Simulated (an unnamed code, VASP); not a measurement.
# SnSe4: VASP beside the unnamed code

```
Sn Se
1.0
     4.79301    0.00000    0.00000
    -2.39650    4.15087    0.00000
     0.00000    0.00000   10.16818
Sn Se
1 4
Cartesian
  0.0000 0.0000 0.0000
  0.0000 0.0000 5.0841
  0.0000 0.0000 2.7374
  0.0000 0.0000 7.4308
  0.0000 2.7672 0.0000
```

Alike in both runs: functional PBE; k mesh 6 × 6 × 2; occupations gaussian, width 0.1 eV; no spin polarisation.

The unnamed code relaxed the structure, and its values are those at the end. VASP's run is a single point on that final structure, the one shown.

```csv
,VASP,unnamed code
version,VASP 6.6.1,unnamed code
potentials or method,"VASP PAW PBE potentials, release 64 (Sn_d, Se)","scalar-relativistic, plane waves, PAW"
plane-wave cutoff (eV),520,420
valence electrons in the cell,38,78
```

The unnamed code gave:

```
gap on the k mesh at the Fermi level (eV) : none
pressure (GPa)                            : 0.1
rms of the force components (eV/Å)        : 0.007
```

**Question.** What did VASP give for the same quantities?

**Answer.** gap on the k mesh at the Fermi level (eV): none; pressure (GPa): 0.1; rms of the force components (eV/Å): 0.011.

A gap of «none» marks a metal or a gap that the smearing closes. VASP's potentials hold 38 valence electrons a cell and the unnamed code's 78, so a difference there can come from the potentials and not from the codes.

Cost of the runs:

- unnamed code: 94 s of wall time on 1 thread of an Intel Xeon at 2.5 GHz (Skylake/Cascade Lake), started by `dft run input.yaml --threads 1 --pin off --max-ram 2560MiB --backend cpu --events-out ev --progress --plain --runs-dir out`.

Each run was timed once on a host shared with other jobs, which can slow it. The unnamed code's time covers its whole relaxation, of 6 steps. The unnamed code was a development build.
